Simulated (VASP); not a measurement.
# Li2Pd (P1) in VASP: notebook

Li2Pd is run at these levels: LDA; tasks: single point.

All numbers are computed with VASP 6.6.1; they aren't measurements. Logs are shortened: lines on timing, memory, paths and dates and some standing lists are left out, and cuts for length are marked.

### Step 1. The cell of the first run

The typed cell holds 3 atoms: a = 4.222 Å, b = 4.222 Å, c = 2.724 Å, α = 90.00°, β = 90.00°, γ = 120.00°.

### Step 2. Single point, LDA

Input file INCAR:

```
ALGO     = Normal         # electronic algorithm
EDIFF    = 1E-6           # SCF threshold, eV
ENCUT    = 520            # plane-wave cutoff, eV
ISIF     = 2              # what is computed and relaxed
ISMEAR   = -1             # smearing method
LASPH    = T              # aspherical terms in the spheres
LCHARG   = F              # write CHGCAR
LREAL    = F              # projectors in reciprocal space
LWAVE    = F              # write WAVECAR
NBANDS   = 15             # bands
NELM     = 60             # most SCF steps
PREC     = Accurate       # precision mode
SIGMA    = 0.08           # smearing width, eV
```

Input file KPOINTS:

```
k-points
0
Gamma
  5 5 7
```

Input file POSCAR:

```
Li2Pd
1.0
    4.2220000000      0.0000000000      0.0000000000
   -2.1110000000      3.6563592548      0.0000000000
    0.0000000000      0.0000000000      2.7240000000
Li Pd
2 1
Direct
    0.3681317926      0.6242157406      0.5307488987
    0.6967090151      0.3196904129      0.5728524229
   -0.0042285505      0.0036580104     -0.0067562408
```

Potentials or basis: VASP PAW LDA potentials, release 64 (Li_sv, Pd).

The run is started by

```bash
> cat potpaw_LDA.64/Li_sv/POTCAR potpaw_LDA.64/Pd/POTCAR > POTCAR
> mpirun -np 1 vasp_std > vasp.out
```

OUTCAR:

```text
EDIFF = 1E-6
   ENCUT = 520
   ISIF = 2
   ISMEAR = -1
   LASPH = T
   LREAL = F
   NELM = 60
   PREC = Accurate

 ion  position               nearest neighbor table
   1  0.368  0.624  0.531-   2 2.32   2 2.46   2 2.55   3 2.61   3 2.63   3 2.71   3 2.74
   2  0.697  0.320  0.573-   1 2.32   1 2.46   3 2.52   1 2.55   3 2.75   3 2.76   3 2.81   3 2.96
                             3 3.01
   3  0.996  0.004  0.993-   2 2.52   1 2.61   1 2.63   1 2.71   1 2.74   2 2.75   2 2.76   2 2.81
                             2 2.96   2 3.01

  LATTYP: Found a hexagonal cell.
 ALAT       =     4.2220000000
 C/A-ratio  =     0.6451918522

  Lattice vectors:

 A1 = (   4.2220000000,   0.0000000000,   0.0000000000)
 A2 = (  -2.1110000000,   3.6563592548,   0.0000000000)
 A3 = (   0.0000000000,   0.0000000000,   2.7240000000)

Analysis of symmetry for initial positions (statically):
=====================================================================
 Subroutine PRICEL returns:
 Original cell was already a primitive cell.

 Routine SETGRP: Setting up the symmetry group for a
 hexagonal supercell.

 Subroutine GETGRP returns: Found  1 space group operations
 (whereof  1 operations were pure point group operations)
 out of a pool of 24 trial point group operations.

The static configuration has the point symmetry C_1 .

Analysis of symmetry for dynamics (positions and initial velocities):
=====================================================================
 Subroutine PRICEL returns:
 Original cell was already a primitive cell.

 Routine SETGRP: Setting up the symmetry group for a
 hexagonal supercell.

 Subroutine GETGRP returns: Found  1 space group operations
 (whereof  1 operations were pure point group operations)
 out of a pool of 24 trial point group operations.

The dynamic configuration has the point symmetry C_1 .

 Subroutine INISYM returns: Found  1 space group operations
 (whereof  1 operations are pure point group operations),
 and found     1 'primitive' translations

----------------------------------------------------------------------------------------

                                     Primitive cell

  volume of cell :      42.0508

  direct lattice vectors                    reciprocal lattice vectors
     4.222000000  0.000000000  0.000000000     0.236854571  0.136748050  0.000000000
    -2.111000000  3.656359255  0.000000000     0.000000000  0.273496101  0.000000000
     0.000000000  0.000000000  2.724000000     0.000000000  0.000000000  0.367107195

  length of vectors
     4.222000000  4.222000000  2.724000000     0.273496101  0.273496101  0.367107195

  position of ions in fractional coordinates (direct lattice)
     0.368131793  0.624215741  0.530748899
     0.696709015  0.319690413  0.572852423
     0.995771449  0.003658010  0.993243759

  ion indices of the primitive-cell ions
   primitive index   ion index
                 1           1
                 2           2
                 3           3

----------------------------------------------------------------------------------------

 KPOINTS: k-points

Automatic generation of k-mesh.
 Grid dimensions read from file:
 generate k-points for:    5    5    7

 Generating k-lattice:

  Cartesian coordinates                     Fractional coordinates (reciprocal lattice)
     0.047370914  0.027349610  0.000000000     0.200000000  0.000000000  0.000000000
     0.000000000  0.054699220  0.000000000     0.000000000  0.200000000  0.000000000
     0.000000000  0.000000000  0.052443885     0.000000000  0.000000000  0.142857143

  Length of vectors
     0.054699220  0.054699220  0.052443885

  Shift w.r.t. Gamma in fractional coordinates (k-lattice)
     0.000000000  0.000000000  0.000000000

 Subroutine IBZKPT returns following result:
 ===========================================

 Found     88 irreducible k-points:

 Following reciprocal coordinates:
            Coordinates               Weight
  0.000000  0.000000  0.000000      1.000000
  0.200000  0.000000  0.000000      2.000000
  0.000000  0.200000  0.000000      2.000000
 -0.200000  0.200000  0.000000      2.000000
  0.400000  0.000000  0.000000      2.000000
  0.000000  0.400000  0.000000      2.000000
[... 16 lines left out ...]
 -0.400000  0.400000  0.142857      2.000000
 -0.400000 -0.000000  0.142857      2.000000
 [... further k-points ...]
   k-points           NKPTS =     88   k-points in BZ     NKDIM =     88   number of bands    NBANDS=     15
   number of dos      NEDOS =    301   number of ions     NIONS =      3
   total plane-waves  NPLWV =  20480
   dimension x,y,z NGX =    32 NGY =   32 NGZ =   20
   dimension x,y,z NGXF=    64 NGYF=   64 NGZF=   40
   ions per type =               2   1
   NGX,Y,Z   is equivalent  to a cutoff of  12.60, 12.60, 12.21 a.u.
   NGXF,Y,Z  is equivalent  to a cutoff of  25.20, 25.20, 24.41 a.u.
 SYSTEM =  unknown system
   PREC   = accura    normal or accurate (medium, high low for compatibility)
   ISTART =      0    job   : 0-new  1-cont  2-samecut
   ICHARG =      2    charge: 1-file 2-atom 10-const
   ISPIN  =      1    spin polarized calculation?
   LNONCOLLINEAR =      F non collinear calculations
   LSORBIT =      F    spin-orbit coupling
   LASPH  =      T    aspherical Exc in radial PAW
   ENCUT  =  520.0 eV  38.22 Ry    6.18 a.u.   7.85  7.85  5.06*2*pi/ulx,y,z
   NELM   =     60;   NELMIN=  2; NELMDL= -5     # of ELM steps
   EDIFF  = 0.1E-05   stopping-criterion for ELM
   LREAL  =      F    real-space projection
   EDIFFG = 0.1E-04   stopping-criterion for IOM
   NSW    =      0    number of steps for IOM
   IBRION =     -1    ionic relax: 0-MD 1-quasi-New 2-CG
   NFREE  =      0    steps in history (QN), initial steepest desc. (CG)
   ISIF   =      2    stress and relaxation
   ISYM   =      2    0-nonsym 1-usesym 2-fastsym
   POTIM  = 0.5000    time-step for ionic-motion
   TEBEG  =    0.0;   TEEND  =   0.0 temperature during run
   PSTRESS=    0.0 pullay stress
   NELECT =      16.0000    total number of electrons
   NUPDOWN=      -1.0000    fix difference up-down
   EMIN   =  10.00;   EMAX   =-10.00  energy-range for DOS
   EFERMI =   0.00;   METHOD = LEGACY
   ISMEAR =    -1;   SIGMA  =   0.08  broadening in eV -4-tet -1-fermi 0-gaus
   EFERMI_NEDOS =   21; number of points for ismear=-14 and -15
   IALGO  =     38    algorithm
   IMIX   =      4    mixing-type and parameters
     AMIX     =   0.40;   BMIX     =  1.00
     AMIX_MAG =   1.60;   BMIX_MAG =  1.00
  volume/ion in A,a.u.               =      14.02        94.59
  Fermi-wavevector in a.u.,A,eV,Ry     =   1.186288  2.241759 19.147192  1.407279
  Thomas-Fermi vector in A             =   2.322464
   LORBIT       =      0    0 simple, 1 ext, 2 COOP (PROOUT), +10 PAW based schemes
   GGA     = CA    functional components
   LHFCALC =     F    Hartree Fock is set to
   AEXX    =    0.0000 exact exchange contribution
   IVDW    =     0    specifies the selected vdW correction
   LEPSILON=     F    determine dielectric tensor
   LRPA    =     F    only Hartree local field effects (RPA)
 non-spin polarized calculation
  energy-cutoff  :      520.00
  volume of cell :       42.05
 maximum number of plane-waves:      1150
   NGX = 15   NGY = 15   NGZ = 11

 number of electron      16.0000000 magnetization

 Free energy of the ion-electron system (eV)
  ---------------------------------------------------
  ext. energy  EPLUGINS =         0.00000000
  ---------------------------------------------------
  free energy    TOTEN  =       -11.50939059 eV

  energy without entropy =      -11.48168194  energy(sigma->0) =      -11.49553626

 E-fermi :   4.4546     XC(G=0): -10.0988

 val. band max:        4.4155439090   @ k =   0.4000  -0.4000   0.1429
 cond. band min:       4.4560588472   @ k =  -0.2000   0.4000   0.0000
 fundamental gap:      0.0405149382
 Fermi energy:         4.4546397371

 k-point     1 :       0.0000    0.0000    0.0000
  band No.  band energies     occupation
      1     -40.4549      2.00000
      2     -40.3416      2.00000
      3      -0.7299      2.00000
      4       0.6962      2.00000
      5       1.4537      2.00000
      6       1.4839      2.00000
      7       3.2418      2.00000
      8       3.2946      2.00000
      9       8.1828      0.00000
     10       8.5840      0.00000
     11       9.7727      0.00000
     12      10.2988      0.00000
     13      13.7878      0.00000
     14      14.4666      0.00000
     15      15.8033      0.00000

 k-point     2 :       0.2000    0.0000    0.0000
  band No.  band energies     occupation
      1     -40.4459      2.00000
      2     -40.3501      2.00000
      3      -0.4819      2.00000
      4       0.8030      2.00000
      5       1.4462      2.00000
      6       1.6956      2.00000
      7       3.2185      2.00000
      8       3.2809      2.00000
      9       6.0967      0.00000
     10       7.0530      0.00000
     11      10.6839      0.00000
     12      12.4801      0.00000
     13      14.5150      0.00000
     14      16.0240      0.00000
     15      16.3135      0.00000

 k-point     3 :       0.0000    0.2000    0.0000
  band No.  band energies     occupation
      1     -40.4477      2.00000
      2     -40.3484      2.00000
      3      -0.4832      2.00000
      4       0.8083      2.00000
      5       1.4535      2.00000
      6       1.6864      2.00000
      7       3.2121      2.00000
      8       3.2866      2.00000
      9       6.0705      0.00000
     10       7.0579      0.00000
     11      10.7419      0.00000
     12      12.4332      0.00000
     13      14.5085      0.00000
     14      16.0340      0.00000
     15      16.3124      0.00000

 k-point     4 :      -0.2000    0.2000    0.0000
  band No.  band energies     occupation
      1     -40.4440      2.00000
      2     -40.3522      2.00000
      3      -0.4780      2.00000
      4       0.7937      2.00000
      5       1.4757      2.00000
      6       1.6813      2.00000
      7       3.2335      2.00000
      8       3.2686      2.00000
      9       6.2368      0.00000
     10       6.8107      0.00000
     11      10.9868      0.00000
     12      12.2475      0.00000
     13      14.5188      0.00000
     14      16.0191      0.00000
     15      16.3221      0.00000
[... 307 lines left out ...]
 k-point    22 :       0.0000    0.4000    0.1429
  band No.  band energies     occupation
      1     -40.4287      2.00000
      2     -40.3579      2.00000
      3       0.4792      2.00000
      4       1.2792      2.00000
      5       1.8692      2.00000
      6       2.1677      2.00000
      7       2.5624      2.00000
      8       2.6929      2.00000
      9       4.3477      1.58409
     10       6.3761      0.00000
     11      11.1952      0.00000
     12      14.7032      0.00000
     13      15.3697      0.00000
     14      15.9455      0.00000
     15      18.9143      0.00000

 k-point    23 :      -0.4000    0.4000    0.1429
  band No.  band energies     occupation
      1     -40.4115      2.00000
      2     -40.3754      2.00000
      3       0.4822      2.00000
      4       1.2118      2.00000
      5       1.9129      2.00000
      6       2.1675      2.00000
      7       2.5715      2.00000
      8       2.7393      2.00000
      9       4.3587      1.53664
     10       6.3362      0.00000
     11      11.3844      0.00000
     12      14.6741      0.00000
     13      15.0719      0.00000
     14      15.7595      0.00000
     15      18.7925      0.00000

 k-point    24 :      -0.4000   -0.0000    0.1429
  band No.  band energies     occupation
      1     -40.4218      2.00000
      2     -40.3649      2.00000
      3       0.4792      2.00000
      4       1.2472      2.00000
      5       1.8800      2.00000
      6       2.1681      2.00000
      7       2.5675      2.00000
      8       2.7061      2.00000
      9       4.3620      1.52178
     10       6.4064      0.00000
     11      11.1638      0.00000
     12      14.7417      0.00000
     13      15.2040      0.00000
     14      15.9431      0.00000
     15      19.1526      0.00000

 [... further k-points ...]

------------------------ aborting loop because EDIFF is reached ----------------------------------------

  FORCE on cell =-STRESS in cart. coord.  units (eV):
  Direction    XX          YY          ZZ          XY          YZ          ZX
  --------------------------------------------------------------------------------------
  -------------------------------------------------------------------------------------
  Total       -0.0894460     -0.6754871     -1.6853621     -0.2891682     -0.0906136      0.1592763
  in kB       -3.4079837    -25.7367350    -64.2139821    -11.0175991     -3.4524680      6.0685874
  external PRESSURE =     -31.1195669 kB  Pullay stress =       0.0000000 kB

 VOLUME and BASIS-vectors are now :
 -----------------------------------------------------------------------------
  energy-cutoff  :      520.00
  volume of cell :       42.05
      direct lattice vectors                 reciprocal lattice vectors
     4.222000000  0.000000000  0.000000000     0.236854571  0.136748050  0.000000000
    -2.111000000  3.656359255  0.000000000     0.000000000  0.273496101  0.000000000
     0.000000000  0.000000000  2.724000000     0.000000000  0.000000000  0.367107195

 POSITION                                       TOTAL-FORCE (eV/Angst)
 -----------------------------------------------------------------------------------
      0.23653      2.28236      1.44576        -0.398285      0.360837     -0.145983
      2.26664      1.16890      1.56045        -0.041227     -0.103875     -0.082957
      4.19642      0.01338      2.70560         0.439512     -0.256962      0.228941
 -----------------------------------------------------------------------------------
    total drift:                               -0.000423      0.000461     -0.000340

  FREE ENERGIE OF THE ION-ELECTRON SYSTEM (eV)
  ---------------------------------------------------
  free  energy   TOTEN  =       -11.5093905876 eV

  energy  without entropy=      -11.4816819366  energy(sigma->0) =      -11.49553626
```

Run time: 18 s. Hardware: 1 thread of Intel Xeon Platinum 8559C (Emerald Rapids), shared host; peak memory 0.17 GiB.

What came out:

| Quantity | Value |
| --- | --- |
| Free energy | -11.5094 eV |
| Largest force | 0.558 eV/Å |
| Band gap on the k mesh | zero (bands 8 and 9 overlap by 1.83 eV) |

Forces in eV/Å, atoms in the order of the input:
```
Li  -0.398  0.361 -0.146
Li  -0.041 -0.104 -0.083
Pd   0.440 -0.257  0.229
```

Caveat: the cutoff is under 1.25 times the usual one of these potentials, so pressure, stress and relaxed cells hold a basis-set (Pulay) error.

### Step 3. Single point, LDA

Input file INCAR:

```
SYSTEM = Li2Pd
ALGO = Normal
EDIFF = 1E-6
ENCUT = 520
GGA = CA
ISIF = 2
ISMEAR = -1
LASPH = .TRUE.
LCHARG = .TRUE.
LELF = .TRUE.
LREAL = .FALSE.
LVHAR = .TRUE.
LWAVE = .FALSE.
NBANDS = 15
NELM = 60
PREC = Accurate
SIGMA = 0.08
```

Input file KPOINTS:

```
k-points
0
G
  5 5 7
  0 0 0
```

Input file POSCAR:

```
Li2Pd
1.0
    4.2220000000      0.0000000000      0.0000000000
   -2.1110000000      3.6563592548      0.0000000000
    0.0000000000      0.0000000000      2.7240000000
Li Pd
2 1
Direct
    0.3898067995      0.6095363843      0.5449886197
    0.7179743709      0.3002287039      0.6357298091
   -0.0070288327      0.0058845421     -0.0117852423
```

Potentials or basis: VASP PAW LDA potentials, release 64 (Li_sv, Pd).

The run is started by

```bash
> cat potpaw_LDA.64/Li_sv/POTCAR potpaw_LDA.64/Pd/POTCAR > POTCAR
> mpirun -np 1 vasp_std > vasp.out
```

Run time: 17 s. Hardware: 1 thread of Intel Xeon Platinum 8559C (Emerald Rapids), shared host; peak memory 0.17 GiB.

The run converged. Its results:

| Item | Value |
| --- | --- |
| Free energy | -11.3526 eV |
| Largest force | 1.206 eV/Å |
| Band gap on the k mesh | zero (bands 8 and 9 overlap by 1.87 eV) |

Forces on the atoms (eV/Å):
```
Li  -0.460  0.339 -0.277
Li  -0.500  0.193 -0.221
Pd   0.961 -0.533  0.497
```

Levels at points of the mesh, in eV from the Fermi level:
| k point | band 5 | band 6 | band 7 | band 8 | band 9 | band 10 | band 11 | band 12 |
| --- | --- | --- | --- | --- | --- | --- | --- | --- |
| (0.00, 0.00, 0.00) | -3.02 | -2.98 | -1.24 | -1.20 | 3.62 | 3.92 | 5.46 | 6.05 |

Caveat: the cutoff is under 1.25 times the usual one of these potentials, so pressure, stress and relaxed cells hold a basis-set (Pulay) error; forces of over 1 eV/Å act on the atoms, so gaps and moduli don't describe the material at rest.

(Continued in part 2 of 2.)

The gap in the log of VASP goes by the Fermi energy; the results here count the filled bands.